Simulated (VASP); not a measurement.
# AlMo7S16 (a cell with a defect) in VASP: electric field gradients with PBE

Aim: the electric field gradients of AlMo7S16 (a cell with a defect) with PBE.

All numbers are computed with VASP 6.6.1; they aren't measurements. Logs are shortened: lines on timing, memory, paths and dates and some standing lists are left out, and cuts for length are marked.

### Step 1. The cell of the first run

The cell holds a defect, 24 atoms: a = 6.338 Å, b = 6.338 Å, c = 12.324 Å, α = 90.00°, β = 90.00°, γ = 120.00°.

### Step 2. Electric field gradients, PBE

The input, INCAR:

```
SYSTEM = AlMo7S16
PREC     = Accurate       ! precision mode
ENCUT    = 520            ! plane-wave cutoff, eV
EDIFF    = 1E-8           ! SCF threshold, eV
ISMEAR   = -1             ! smearing method
SIGMA    = 0.01           ! smearing width, eV
LREAL    = Auto         
LASPH    = .True.         ! aspherical terms in the spheres
NELM     = 60             ! most SCF steps
ALGO     = Normal         ! electronic algorithm
ISIF     = 2              ! what is computed and relaxed
LWAVE    = .False.        ! write WAVECAR
LCHARG   = .False.        ! write CHGCAR
GGA      = PE             ! functional
LEFG     = .True.       
NELECT   = 198.0        
NBANDS   = 116            ! bands
LUSENCCL = .False.
```

The input, KPOINTS:

```
Automatic mesh
0
Gamma
  4 4 2
  0 0 0
```

The input, POSCAR:

```
AlMo7S16
1.0
    6.3380000000      0.0000000000      0.0000000000
   -3.1690000000      5.4888690092      0.0000000000
    0.0000000000      0.0000000000     12.3240000000
Al Mo S
1 7 16
Direct
    0.1666666666      0.3333333334      0.2500000000
    0.1666666666      0.8333333334      0.2500000000
    0.6666666666      0.3333333334      0.2500000000
    0.6666666666      0.8333333334      0.2500000000
    0.3333333334      0.1666666666      0.7500000000
    0.3333333334      0.6666666666      0.7500000000
    0.8333333334      0.1666666666      0.7500000000
    0.8333333334      0.6666666666      0.7500000000
    0.1666666666      0.3333333334      0.6230000000
    0.1666666666      0.8333333334      0.6230000000
    0.6666666666      0.3333333334      0.6230000000
    0.6666666666      0.8333333334      0.6230000000
    0.3333333334      0.1666666666      0.1230000000
    0.3333333334      0.6666666666      0.1230000000
    0.8333333334      0.1666666666      0.1230000000
    0.8333333334      0.6666666666      0.1230000000
    0.1666666666      0.3333333334      0.8770000000
    0.1666666666      0.8333333334      0.8770000000
    0.6666666666      0.3333333334      0.8770000000
    0.6666666666      0.8333333334      0.8770000000
    0.3333333334      0.1666666666      0.3770000000
    0.3333333334      0.6666666666      0.3770000000
    0.8333333334      0.1666666666      0.3770000000
    0.8333333334      0.6666666666      0.3770000000
```

Potentials or basis: VASP PAW PBE potentials, release 64 (Al, Mo_sv, S).

Launch:

```
cat potpaw_PBE.64/Al/POTCAR potpaw_PBE.64/Mo_sv/POTCAR potpaw_PBE.64/S/POTCAR > POTCAR
mpirun -np 1 vasp_std > vasp.out
```

OUTCAR:

```text
SYSTEM = AlMo7S16
   PREC = Accurate
   ENCUT = 520
   EDIFF = 1E-8
   ISMEAR = -1
   LREAL = Auto
   LASPH = .True.
   NELM = 60
   ISIF = 2
   GGA = PE
   NELECT = 198.0

 ion  position               nearest neighbor table
   1  0.167  0.333  0.250-  15 2.41  23 2.41  22 2.41  14 2.41  13 2.41  21 2.41   3 3.17   3 3.17
                             4 3.17   2 3.17   2 3.17   4 3.17
   2  0.167  0.833  0.250-  16 2.41  24 2.41  21 2.41  13 2.41  22 2.41  14 2.41   4 3.17   4 3.17
                             1 3.17   1 3.17   3 3.17   3 3.17
   3  0.667  0.333  0.250-  13 2.41  21 2.41  16 2.41  24 2.41  23 2.41  15 2.41   1 3.17   1 3.17
                             4 3.17   4 3.17   2 3.17   2 3.17
   4  0.667  0.833  0.250-  14 2.41  22 2.41  15 2.41  23 2.41  16 2.41  24 2.41   2 3.17   2 3.17
                             3 3.17   3 3.17   1 3.17   1 3.17
   5  0.333  0.167  0.750-  11 2.41  19 2.41  18 2.41  10 2.41   9 2.41  17 2.41   7 3.17   7 3.17
                             8 3.17   6 3.17   6 3.17   8 3.17
   6  0.333  0.667  0.750-  12 2.41  20 2.41  17 2.41   9 2.41  18 2.41  10 2.41   8 3.17   8 3.17
                             5 3.17   5 3.17   7 3.17   7 3.17
   7  0.833  0.167  0.750-   9 2.41  17 2.41  12 2.41  20 2.41  19 2.41  11 2.41   5 3.17   5 3.17
                             8 3.17   8 3.17   6 3.17   6 3.17
   8  0.833  0.667  0.750-  10 2.41  18 2.41  11 2.41  19 2.41  12 2.41  20 2.41   6 3.17   6 3.17
                             7 3.17   7 3.17   5 3.17   5 3.17
   9  0.167  0.333  0.623-   7 2.41   6 2.41   5 2.41
  10  0.167  0.833  0.623-   8 2.41   5 2.41   6 2.41
  11  0.667  0.333  0.623-   5 2.41   8 2.41   7 2.41
  12  0.667  0.833  0.623-   6 2.41   7 2.41   8 2.41
  13  0.333  0.167  0.123-   3 2.41   2 2.41   1 2.41
  14  0.333  0.667  0.123-   4 2.41   1 2.41   2 2.41
[... 8 lines left out ...]
  23  0.833  0.167  0.377-   1 2.41   4 2.41   3 2.41
  24  0.833  0.667  0.377-   2 2.41   3 2.41   4 2.41

  LATTYP: Found a hexagonal cell.
 ALAT       =     6.3380000000
 C/A-ratio  =     1.9444619754

  Lattice vectors:

 A1 = (   6.3380000000,   0.0000000000,   0.0000000000)
 A2 = (  -3.1690000000,   5.4888690092,   0.0000000000)
 A3 = (   0.0000000000,   0.0000000000,  12.3240000000)

Analysis of symmetry for initial positions (statically):
=====================================================================
[... 1122 lines left out ...]

  FORCE on cell =-STRESS in cart. coord.  units (eV):
  Direction    XX          YY          ZZ          XY          YZ          ZX
  --------------------------------------------------------------------------------------
  -------------------------------------------------------------------------------------
  Total       23.4313045     23.4313045     13.5676308      0.0000000      0.0000000     -0.0000000
  in kB       87.5629249     87.5629249     50.7023173      0.0000000      0.0000000     -0.0000000
  external PRESSURE =      75.2760557 kB  Pullay stress =       0.0000000 kB

 VOLUME and BASIS-vectors are now :
 -----------------------------------------------------------------------------
  energy-cutoff  :      520.00
  volume of cell :      428.73
      direct lattice vectors                 reciprocal lattice vectors
     6.338000000  0.000000000  0.000000000     0.157778479  0.091093447 -0.000000000
    -3.169000000  5.488869009  0.000000000     0.000000000  0.182186895  0.000000000
     0.000000000  0.000000000 12.324000000     0.000000000 -0.000000000  0.081142486

 POSITION                                       TOTAL-FORCE (eV/Angst)
 -----------------------------------------------------------------------------------
     -0.00000      1.82962      3.08100        -0.000000      0.000000      0.000000
     -1.58450      4.57406      3.08100        -0.137073     -0.079139      0.000000
      3.16900      1.82962      3.08100        -0.000000      0.158278      0.000000
      1.58450      4.57406      3.08100         0.137073     -0.079139      0.000000
      1.58450      0.91481      9.24300        -0.004326      0.002497     -0.000000
      0.00000      3.65925      9.24300        -0.000000     -0.004995      0.000000
[... 16 lines left out ...]
      4.75350      0.91481      4.64615         0.145499      0.084004     -0.456185
      3.16900      3.65925      4.64615        -0.000000      0.000000     -0.132759
 -----------------------------------------------------------------------------------
    total drift:                               -0.000002      0.000001      0.000000

  FREE ENERGIE OF THE ION-ELECTRON SYSTEM (eV)
  ---------------------------------------------------
  free  energy   TOTEN  =      -156.7497272730 eV

  energy  without entropy=     -156.7460991397  energy(sigma->0) =     -156.74791321

 Electric field gradients (V/A^2)
---------------------------------------------------------------------
 ion       V_xx      V_yy      V_zz      V_xy      V_xz      V_yz
---------------------------------------------------------------------
   1       6.572     6.572   -13.144     0.000     0.000    -0.000
   2      59.314    39.869   -99.183    16.838    -0.000     0.000
   3      30.148    69.035   -99.183    -0.001    -0.000     0.000
   4      59.314    39.869   -99.183   -16.840    -0.000     0.000
   5      40.291    40.216   -80.507    -0.064     0.000    -0.000
   6      40.181    40.326   -80.507    -0.001     0.000    -0.000
[... 16 lines left out ...]
  23      -3.666    24.832   -21.166   -24.679    20.955    12.098
  24      26.545    26.546   -53.091     0.001    -0.000     0.000
---------------------------------------------------------------------

 Electric field gradients after diagonalization (V/A^2)
 (convention: |V_zz| > |V_xx| > |V_yy|)
----------------------------------------------------------------------
 ion       V_xx      V_yy      V_zz     asymmetry (V_yy - V_xx)/ V_zz
----------------------------------------------------------------------
   1       6.572     6.572   -13.144       0.000
   2      69.035    30.148   -99.183       0.392
   3      69.035    30.148   -99.183       0.392
   4      69.036    30.146   -99.183       0.392
   5      40.328    40.179   -80.507       0.002
   6      40.326    40.181   -80.507       0.002
[... 16 lines left out ...]
  23      39.080     4.712   -43.791       0.785
  24      26.546    26.545   -53.091       0.000
----------------------------------------------------------------------

           NMR quadrupolar parameters

 Cq : quadrupolar parameter    Cq=e*Q*V_zz/h
 eta: asymmetry parameters     (V_yy - V_xx)/ V_zz
 Q  : nuclear electric quadrupole moment in mb (millibarn)
----------------------------------------------------------------------
 ion       Cq(MHz)       eta       Q (mb)
----------------------------------------------------------------------
   1      -0.032       0.000       1.000
   2      -0.240       0.392       1.000
   3      -0.240       0.392       1.000
   4      -0.240       0.392       1.000
   5      -0.195       0.002       1.000
   6      -0.195       0.002       1.000
[... 16 lines left out ...]
  23      -0.106       0.785       1.000
  24      -0.128       0.000       1.000
----------------------------------------------------------------------
```

OSZICAR:

```text
N       E                     dE             d eps       ncg     rms          rms(c)
DAV:   1     0.182833387040E+04    0.18283E+04   -0.10887E+05  2048   0.161E+03
DAV:   2    -0.273492484904E+02   -0.18557E+04   -0.18081E+04  2212   0.401E+02
DAV:   3    -0.163437120384E+03   -0.13609E+03   -0.13376E+03  2288   0.939E+01
[... 15 lines left out ...]
DAV:  19    -0.156749727399E+03    0.17520E-06   -0.13173E-07  2344   0.897E-04    0.292E-03
DAV:  20    -0.156749727286E+03    0.11290E-06   -0.70790E-08  1952   0.686E-04    0.869E-04
DAV:  21    -0.156749727258E+03    0.28161E-07   -0.14028E-08  1256   0.345E-04    0.220E-04
DAV:  22    -0.156749727271E+03   -0.12636E-07   -0.54653E-09  1216   0.155E-04    0.168E-04
DAV:  23    -0.156749727273E+03   -0.22274E-08   -0.18614E-09  1216   0.964E-05
   1 F= -.15674973E+03 E0= -.15674791E+03  d E =-.362813E-02
```

stdout:

```text
Offloading initialized ...    1 GPUs detected
 POSCAR found type information on POSCAR AlMoS
 POSCAR found :  3 types and      24 ions
 scaLAPACK will be used selectively (only on CPU)
 LDA part: xc-table for (Slater+PW92), standard interpolation
 POSCAR, INCAR and KPOINTS ok, starting setup
 FFT: planning ... GRIDC
 FFT: planning ... GRID_SOFT
 FFT: planning ... GRID
 WAVECAR not read
 entering main loop
 the old and the new charge density differ
 old charge density:   197.00000 new  198.00000
    0.640E+01
ion   1

ion   2

ion   3

ion   4

ion   5

ion   6

ion   7

ion   8

ion   9

ion  10
     0.0000369    -0.0068720     0.0233991     3.0935696     0.0405285    -0.0039675
     0.0000508    -0.0068720     0.0233991     3.0935696     0.0405285    -0.0039675
     0.0000700    -0.0068720     0.0233991     3.0935696     0.0405285    -0.0039675
     0.0000964    -0.0068720     0.0233991     3.0935696     0.0405285    -0.0039675
[... 84 lines left out ...]
ion  23
     0.0000369     1.4796267    -0.6933717     1.4732215    -1.2009550     0.8542629
     0.0000508     1.4796267    -0.6933717     1.4732215    -1.2009550     0.8542629
     0.0000700     1.4796267    -0.6933717     1.4732215    -1.2009550     0.8542629
     0.0000964     1.4796267    -0.6933717     1.4732214    -1.2009550     0.8542629

     0.0000369    22.9136734   -11.1921578    17.0047713   -19.3853859    13.2292155
     0.0000508    22.9136336   -11.1921382    17.0047428   -19.3853521    13.2291925
     0.0000700    22.9135674   -11.1921058    17.0046954   -19.3852958    13.2291543
     0.0000964    22.9134582   -11.1920522    17.0046173   -19.3852031    13.2290913

ion  24
```

Run time: 3.1 min. Hardware: 1 × NVIDIA H100 80GB with 1 thread of AMD EPYC 7R13 (Zen 3), shared host; peak memory 1.6 GiB.

What came out:

```
Free energy                             : -156.7497 eV
Largest force                           : 0.486 eV/Å
Largest electric field gradient by atom : Al -13.1; Mo -99.2, -80.5, -79.5 (each value once); S -52.5, -51.5, -43.8, -53.1 (each value once) V/Å²
```

Forces on the atoms (eV/Å):
```
Al   0.000  0.000  0.000
Mo  -0.137 -0.079  0.000
Mo   0.000  0.158  0.000
Mo   0.137 -0.079  0.000
Mo  -0.004  0.002  0.000
Mo   0.000 -0.005  0.000
Mo   0.004  0.002  0.000
Mo   0.000  0.000  0.000
S    0.000  0.000  0.009
S    0.015  0.009 -0.025
S    0.000 -0.017 -0.025
S   -0.015  0.009 -0.025
S   -0.145  0.084  0.456
S    0.000 -0.168  0.456
S    0.145  0.084  0.456
S    0.000  0.000  0.133
S    0.000  0.000 -0.009
S    0.015  0.009  0.025
S    0.000 -0.017  0.025
S   -0.015  0.009  0.025
S   -0.145  0.084 -0.456
S    0.000 -0.168 -0.456
S    0.145  0.084 -0.456
S    0.000  0.000 -0.133
```

Electric field gradients, principal values (V/Å²):
```
atom   least  middle  greatest (by size)
1 Al   6.572   6.572             -13.144
2 Mo  30.148  69.035             -99.183
3 Mo  30.148  69.035             -99.183
4 Mo  30.146  69.036             -99.183
5 Mo  40.179  40.328             -80.507
6 Mo  40.181  40.326             -80.507
7 Mo  40.181  40.326             -80.507
8 Mo  39.732  39.734             -79.466
 9 S  26.237  26.239             -52.476
10 S  25.599  25.894             -51.493
11 S  25.599  25.894             -51.493
12 S  25.600  25.893             -51.493
13 S   4.711  39.081             -43.792
14 S   4.712  39.080             -43.791
15 S   4.712  39.080             -43.791
16 S  26.545  26.546             -53.091
17 S  26.237  26.239             -52.476
18 S  25.599  25.894             -51.493
19 S  25.599  25.894             -51.493
20 S  25.600  25.893             -51.493
21 S   4.711  39.081             -43.792
22 S   4.712  39.080             -43.791
23 S   4.712  39.080             -43.791
24 S  26.545  26.546             -53.091
```

Caveat: the cell carries a net charge on a neutralising background, which shifts energy and pressure; the cell is charged against a uniform background, so pressure and absolute levels hang on convention; without QUAD_EFG the Cq values of the log hold for a quadrupole moment of 1 mb, not for the nuclei.
